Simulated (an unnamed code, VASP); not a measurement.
# ZnS in VASP and in the unnamed code

```
Zn S
1.0
     0.00000    2.30524    2.30524
     2.30524    0.00000    2.30524
     2.30524    2.30524    0.00000
Zn S
1 1
Direct
  0.00000 0.00000 0.00000
  0.50000 0.50000 0.50000
```

Change from the starting cell: volume scaled by 0.8, LAPW.

Alike in both runs: task single point; functional LDA; k mesh 16 × 16 × 16; occupations fermi-dirac, width 0.08 eV; no spin polarisation.

|  | VASP | unnamed code |
| --- | --- | --- |
| version | VASP 6.6.1 | unnamed code |
| potentials or method | VASP PAW LDA potentials, release 64 (Zn, S), cutoff 500 eV | all-electron LAPW, scalar-relativistic |

```csv
,VASP,unnamed code,unnamed code less VASP
pressure (GPa),40.4,39.6,-0.84
```

LDA's correlation is that of Perdew and Zunger in VASP and of Perdew and Wang (1992) in the unnamed code. Both programs put the cell under a high pressure, so it lies far from rest at this level. The unnamed code ran all-electron here, and VASP with PAW potentials.

Run times:

- unnamed code: 28 s of wall time on 1 thread of an Intel Xeon Platinum 8259CL (Skylake/Cascade Lake), started by `dft run input.yaml --threads 1 --pin off --max-ram 2048MiB --backend cpu --events-out ev --progress --plain --runs-dir out`.

Each time is that of a single run on a shared host, so it is rough. A time includes anything else that the run computed. The unnamed code was a development build.
